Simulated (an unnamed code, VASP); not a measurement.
**ZnCd5O6 in VASP and in the unnamed code**

```
CELL_PARAMETERS angstrom
3.30338 0.00000 0.00000
0.00000 4.72384 0.00000
0.00000 0.00000 10.00084
ATOMIC_POSITIONS crystal
Zn 0.00000 0.00000 0.50000
Cd 0.00000 0.00000 0.82720
Cd 0.50000 0.50000 0.00000
Cd 0.00000 0.00000 0.17280
Cd 0.50000 0.50000 0.33904
Cd 0.50000 0.50000 0.66096
O 0.00000 0.50000 0.83134
O 0.50000 0.00000 0.00000
O 0.00000 0.50000 0.16866
O 0.50000 0.00000 0.35215
O 0.00000 0.50000 0.50000
O 0.50000 0.00000 0.64785
```

Alike in both runs: task single point; functional PBE; k mesh 6 × 4 × 2; occupations gaussian, width 0.1 eV; no spin polarisation.

```csv
,VASP,unnamed code
version,VASP 6.6.1,unnamed code
potentials or method,"VASP PAW PBE potentials, release 64 (Zn, Cd_sv_GW, O)","scalar-relativistic, plane waves, PAW"
plane-wave cutoff (eV),700,420
valence electrons in the cell,148,148
```

The unnamed code gave:

| Property | Result |
| --- | --- |
| gap on the k mesh at the Fermi level (eV) | none |
| pressure (GPa) | 0.0 |
| rms of the force components (eV/Å) | 0.004 |

Q: What did VASP give for the same quantities?

A: gap on the k mesh at the Fermi level (eV): none; pressure (GPa): -0.1; rms of the force components (eV/Å): 0.006.

Atom by atom the forces differ by 0.006 eV/Å (rms over components). A gap of «none» marks a metal or a gap that the smearing closes.

How long it took:

- unnamed code: 7.3 s of wall time on 4 threads of an Intel Xeon Platinum 8259CL (Skylake/Cascade Lake), started by `dft run input.yaml --threads 4 --pin off --max-ram 8192MiB --backend cpu --events-out ev --progress --plain --runs-dir out`.

Each time is that of a single run on a shared host, so it is rough. A run may also have computed things that aren't shown. The unnamed code was a development build.
